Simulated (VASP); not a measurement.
# InP (F-43m) in VASP: single point with PBE

Aim: the single point of InP with PBE.

Everything below comes from runs of VASP 6.6.1. Logs are shortened: lines on timing, memory, paths and dates and some standing lists are left out, and cuts for length are marked.

**1. The cell of the first run**

The structure is cubic, space group F-43m (No. 216). The conventional cell has a = 5.908 Å, b = 5.908 Å, c = 5.908 Å, α = 90.00°, β = 90.00°, γ = 90.00°. Within 3.4 Å of In (site symmetry -43m) lie 4 P at 2.56 Å. Within 3.4 Å of P (site symmetry -43m) lie 4 In at 2.56 Å.

**2. Single point, PBE**

Contents of INCAR:

```
SYSTEM = InP
ALGO = Normal ; EDIFF = 1E-6
ENCUT = 500 ; GGA = PE
GGA_COMPAT = .FALSE. ; ISIF = 2
ISMEAR = 0 ; LASPH = .TRUE.
LCHARG = .FALSE. ; LREAL = Auto
LWAVE = .FALSE. ; NBANDS = 166
NELM = 120 ; PREC = Accurate
SIGMA = 0.01
```

Contents of KPOINTS:

```
k-points
0
G
  1 1 1
  0 0 0
```

Contents of POSCAR:

```
InP
1.0
   -5.9082634705      5.9082634705     -5.9082634705
    5.9082634705      5.9082634705      5.9082634705
    5.9082634705     -5.9082634705     -5.9082634705
In P
16 16
Direct
    0.0000000000      0.0000000000      0.0000000000
    0.0000000000      0.2500000000      0.7500000000
    0.0000000000      0.5000000000      0.5000000000
    0.0000000000      0.7500000000      0.2500000000
    0.2500000000      0.0000000000      0.7500000000
    0.2500000000      0.2500000000      0.5000000000
    0.2500000000      0.5000000000      0.2500000000
    0.2500000000      0.7500000000      0.0000000000
    0.5000000000      0.0000000000      0.5000000000
    0.5000000000      0.2500000000      0.2500000000
    0.5000000000      0.5000000000      0.0000000000
    0.5000000000      0.7500000000      0.7500000000
    0.7500000000      0.0000000000      0.2500000000
    0.7500000000      0.2500000000      0.0000000000
    0.7500000000      0.5000000000      0.7500000000
    0.7500000000      0.7500000000      0.5000000000
    0.0000000000      0.0000000000      0.7500000000
    0.0000000000      0.2500000000      0.5000000000
    0.0000000000      0.5000000000      0.2500000000
    0.0000000000      0.7500000000      0.0000000000
    0.2500000000      0.0000000000      0.5000000000
    0.2500000000      0.2500000000      0.2500000000
    0.2500000000      0.5000000000      0.0000000000
    0.2500000000      0.7500000000      0.7500000000
    0.5000000000      0.0000000000      0.2500000000
    0.5000000000      0.2500000000      0.0000000000
    0.5000000000      0.5000000000      0.7500000000
    0.5000000000      0.7500000000      0.5000000000
    0.7500000000      0.0000000000      0.0000000000
    0.7500000000      0.2500000000      0.7500000000
    0.7500000000      0.5000000000      0.5000000000
    0.7500000000      0.7500000000      0.2500000000
```

Potentials or basis: VASP PAW PBE potentials, release 64 (In_d, P).

Run with:

```console
> cat potpaw_PBE.64/In_d/POTCAR potpaw_PBE.64/P/POTCAR > POTCAR
> mpirun -np 1 vasp_gam > vasp.out
```

OUTCAR:

```text
SYSTEM = InP
   EDIFF = 1E-6
   ENCUT = 500
   GGA = PE
   ISIF = 2
   ISMEAR = 0
   LASPH = .TRUE.
   LREAL = Auto
   NELM = 120
   PREC = Accurate

 ion  position               nearest neighbor table
   1  0.000  0.000  0.000-  17 2.56  20 2.56  22 2.56  29 2.56
   2  0.000  0.250  0.750-  17 2.56  18 2.56  23 2.56  30 2.56
   3  0.000  0.500  0.500-  18 2.56  19 2.56  24 2.56  31 2.56
   4  0.000  0.750  0.250-  19 2.56  20 2.56  21 2.56  32 2.56
   5  0.250  0.000  0.750-  17 2.56  21 2.56  24 2.56  26 2.56
   6  0.250  0.250  0.500-  18 2.56  21 2.56  22 2.56  27 2.56
[... 24 lines left out ...]
  31  0.750  0.500  0.500-   3 2.56  10 2.56  15 2.56  16 2.56
  32  0.750  0.750  0.250-   4 2.56  11 2.56  13 2.56  16 2.56

  LATTYP: Found a body centered cubic cell.
 ALAT       =    11.8165269410

  Lattice vectors:

 A1 = (  -5.9082634705,   5.9082634705,  -5.9082634705)
 A2 = (   5.9082634705,   5.9082634705,   5.9082634705)
 A3 = (   5.9082634705,  -5.9082634705,  -5.9082634705)

Analysis of symmetry for initial positions (statically):
=====================================================================
 Subroutine PRICEL returns following result:

  LATTYP: Found a face centered cubic cell.
 ALAT       =     5.9082634705

  Lattice vectors:

 A1 = (   2.9541317352,   0.0000000000,   2.9541317352)
 A2 = (   0.0000000000,  -2.9541317352,   2.9541317352)
 A3 = (   2.9541317352,  -2.9541317352,   0.0000000000)

  16 primitive cells build up your supercell.

 Routine SETGRP: Setting up the symmetry group for a
 body centered cubic supercell.

 Subroutine GETGRP returns: Found 24 space group operations
 (whereof 24 operations were pure point group operations)
 out of a pool of 48 trial point group operations.

The static configuration has the point symmetry T_d .

Analysis of symmetry for dynamics (positions and initial velocities):
=====================================================================
 Subroutine PRICEL returns following result:

  LATTYP: Found a face centered cubic cell.
 ALAT       =     5.9082634705

  Lattice vectors:

 A1 = (   2.9541317352,   0.0000000000,   2.9541317352)
 A2 = (   0.0000000000,  -2.9541317352,   2.9541317352)
 A3 = (   2.9541317352,  -2.9541317352,   0.0000000000)

  16 primitive cells build up your supercell.

 Routine SETGRP: Setting up the symmetry group for a
 body centered cubic supercell.

 Subroutine GETGRP returns: Found 24 space group operations
 (whereof 24 operations were pure point group operations)
 out of a pool of 48 trial point group operations.

The dynamic configuration has the point symmetry T_d .

 Subroutine INISYM returns: Found 24 space group operations
 (whereof 24 operations are pure point group operations),
 and found    16 'primitive' translations

----------------------------------------------------------------------------------------

                                     Primitive cell

  volume of cell :      51.5608

  direct lattice vectors                    reciprocal lattice vectors
     2.954131735  0.000000000  2.954131735     0.169254470  0.169254470  0.169254470
     0.000000000 -2.954131735  2.954131735    -0.169254470 -0.169254470  0.169254470
     2.954131735 -2.954131735  0.000000000     0.169254470 -0.169254470 -0.169254470

  length of vectors
     4.177773165  4.177773165  4.177773165     0.293157341  0.293157341  0.293157341

  position of ions in fractional coordinates (direct lattice)
     0.000000000  0.000000000  0.000000000
     0.250000000  0.250000000  0.250000000

  ion indices of the primitive-cell ions
   primitive index   ion index
                 1           1
                 2          17

----------------------------------------------------------------------------------------

 KPOINTS: k-points

Automatic generation of k-mesh.
 Grid dimensions read from file:
 generate k-points for:    1    1    1

 Generating k-lattice:

  Cartesian coordinates                     Fractional coordinates (reciprocal lattice)
     0.000000000  0.084627235 -0.084627235     1.000000000  0.000000000  0.000000000
     0.084627235  0.084627235  0.000000000     0.000000000  1.000000000  0.000000000
     0.084627235  0.000000000 -0.084627235     0.000000000  0.000000000  1.000000000

  Length of vectors
     0.119680983  0.119680983  0.119680983

  Shift w.r.t. Gamma in fractional coordinates (k-lattice)
     0.000000000  0.000000000  0.000000000

 Subroutine IBZKPT returns following result:
 ===========================================

 Found      1 irreducible k-points:

 Following reciprocal coordinates:
            Coordinates               Weight
  0.000000  0.000000  0.000000      1.000000
   k-points           NKPTS =      1   k-points in BZ     NKDIM =      1   number of bands    NBANDS=    166
   number of dos      NEDOS =    301   number of ions     NIONS =     32
   total plane-waves  NPLWV = 512000
   dimension x,y,z NGX =    80 NGY =   80 NGZ =   80
   dimension x,y,z NGXF=   160 NGYF=  160 NGZF=  160
   ions per type =              16  16
   NGX,Y,Z   is equivalent  to a cutoff of  13.00, 13.00, 13.00 a.u.
   NGXF,Y,Z  is equivalent  to a cutoff of  25.99, 25.99, 25.99 a.u.
 SYSTEM =  InP
   PREC   = accura    normal or accurate (medium, high low for compatibility)
   ISTART =      0    job   : 0-new  1-cont  2-samecut
   ICHARG =      2    charge: 1-file 2-atom 10-const
   ISPIN  =      1    spin polarized calculation?
   LNONCOLLINEAR =      F non collinear calculations
   LSORBIT =      F    spin-orbit coupling
   LASPH  =      T    aspherical Exc in radial PAW
   ENCUT  =  500.0 eV  36.75 Ry    6.06 a.u.  18.66 18.66 18.66*2*pi/ulx,y,z
   NELM   =    120;   NELMIN=  2; NELMDL= -5     # of ELM steps
   EDIFF  = 0.1E-05   stopping-criterion for ELM
   LREAL  =      T    real-space projection
   EDIFFG = 0.1E-04   stopping-criterion for IOM
   NSW    =      0    number of steps for IOM
   IBRION =     -1    ionic relax: 0-MD 1-quasi-New 2-CG
   NFREE  =      0    steps in history (QN), initial steepest desc. (CG)
   ISIF   =      2    stress and relaxation
   ISYM   =      2    0-nonsym 1-usesym 2-fastsym
   POTIM  = 0.5000    time-step for ionic-motion
   TEBEG  =    0.0;   TEEND  =   0.0 temperature during run
   PSTRESS=    0.0 pullay stress
   NELECT =     288.0000    total number of electrons
   NUPDOWN=      -1.0000    fix difference up-down
   EMIN   =  10.00;   EMAX   =-10.00  energy-range for DOS
   EFERMI =   0.00;   METHOD = LEGACY
   ISMEAR =     0;   SIGMA  =   0.01  broadening in eV -4-tet -1-fermi 0-gaus
   EFERMI_NEDOS =   21; number of points for ismear=-14 and -15
   IALGO  =     38    algorithm
   IMIX   =      4    mixing-type and parameters
     AMIX     =   0.40;   BMIX     =  1.00
     AMIX_MAG =   1.60;   BMIX_MAG =  1.00
  volume/ion in A,a.u.               =      25.78       173.97
  Fermi-wavevector in a.u.,A,eV,Ry     =   1.152725  2.178335 18.079089  1.328776
  Thomas-Fermi vector in A             =   2.289374
   LORBIT       =      0    0 simple, 1 ext, 2 COOP (PROOUT), +10 PAW based schemes
   GGA     = PE    functional components
   LHFCALC =     F    Hartree Fock is set to
   AEXX    =    0.0000 exact exchange contribution
   IVDW    =     0    specifies the selected vdW correction
   LEPSILON=     F    determine dielectric tensor
   LRPA    =     F    only Hartree local field effects (RPA)
 non-spin polarized calculation
 Gauss-broadening in eV      SIGMA  =   0.01
  energy-cutoff  :      500.00
  volume of cell :      824.97
 maximum number of plane-waves:     10501
 NGX is ok and might be reduce to    80

 number of electron     287.9999889 magnetization

 Free energy of the ion-electron system (eV)
  ---------------------------------------------------
  ext. energy  EPLUGINS =         0.00000000
  ---------------------------------------------------
  free energy    TOTEN  =      -131.43109044 eV

  energy without entropy =     -131.43109044  energy(sigma->0) =     -131.43109044

 E-fermi :   5.0454     XC(G=0):  -9.1500

 val. band max:        4.9968830283   @ k =   0.0000   0.0000   0.0000
 cond. band min:       5.5540573679   @ k =   0.0000   0.0000   0.0000
 fundamental gap:      0.5571743397
 Fermi energy:         5.0453540152

 k-point     1 :       0.0000    0.0000    0.0000
  band No.  band energies     occupation
      1      -9.3881      2.00000
      2      -9.3881      2.00000
      3      -9.3881      2.00000
      4      -9.3217      2.00000
      5      -9.3217      2.00000
      6      -9.3217      2.00000
[... 148 lines left out ...]
    155       7.9114      0.00000
    156       7.9114      0.00000
 [bands above 156 left out]

------------------------ aborting loop because EDIFF is reached ----------------------------------------

  FORCE on cell =-STRESS in cart. coord.  units (eV):
  Direction    XX          YY          ZZ          XY          YZ          ZX
  --------------------------------------------------------------------------------------
  -------------------------------------------------------------------------------------
  Total        8.8067093      8.8067093      8.8067093      0.0000000      0.0000000     -0.0000000
  in kB       17.1034882     17.1034882     17.1034882      0.0000000      0.0000000     -0.0000000
  external PRESSURE =      17.1034882 kB  Pullay stress =       0.0000000 kB

 VOLUME and BASIS-vectors are now :
 -----------------------------------------------------------------------------
  energy-cutoff  :      500.00
  volume of cell :      824.97
      direct lattice vectors                 reciprocal lattice vectors
    -5.908263470  5.908263470 -5.908263470     0.000000000  0.084627235 -0.084627235
     5.908263470  5.908263470  5.908263470     0.084627235  0.084627235  0.000000000
     5.908263470 -5.908263470 -5.908263470     0.084627235  0.000000000 -0.084627235

 POSITION                                       TOTAL-FORCE (eV/Angst)
 -----------------------------------------------------------------------------------
      0.00000      0.00000      0.00000        -0.000000      0.000000     -0.000000
      5.90826     -2.95413     -2.95413        -0.000000     -0.000000     -0.000000
      5.90826      0.00000      0.00000        -0.000000      0.000000     -0.000000
      5.90826      2.95413      2.95413        -0.000000      0.000000     -0.000000
      2.95413     -2.95413     -5.90826        -0.000000     -0.000000     -0.000000
      2.95413      0.00000     -2.95413        -0.000000      0.000000     -0.000000
[... 24 lines left out ...]
      1.47707      4.43120     -4.43120         0.000000     -0.000000     -0.000000
      1.47707      7.38533     -1.47707        -0.000000      0.000000      0.000000
 -----------------------------------------------------------------------------------
    total drift:                                0.000029      0.000029     -0.000029

  FREE ENERGIE OF THE ION-ELECTRON SYSTEM (eV)
  ---------------------------------------------------
  free  energy   TOTEN  =      -131.4310904383 eV

  energy  without entropy=     -131.4310904383  energy(sigma->0) =     -131.43109044
```

It took 6 min on 1 thread of Intel Xeon (Emerald Rapids), shared host; peak memory 0.92 GiB.

Results:

| Property | Result |
| --- | --- |
| Free energy | -131.4311 eV |
| Pressure | 1.7 GPa |

Caveat: the k points lie up to 0.75 Å⁻¹ apart; spin-orbit coupling is left out, which moves the levels of the heavy elements.
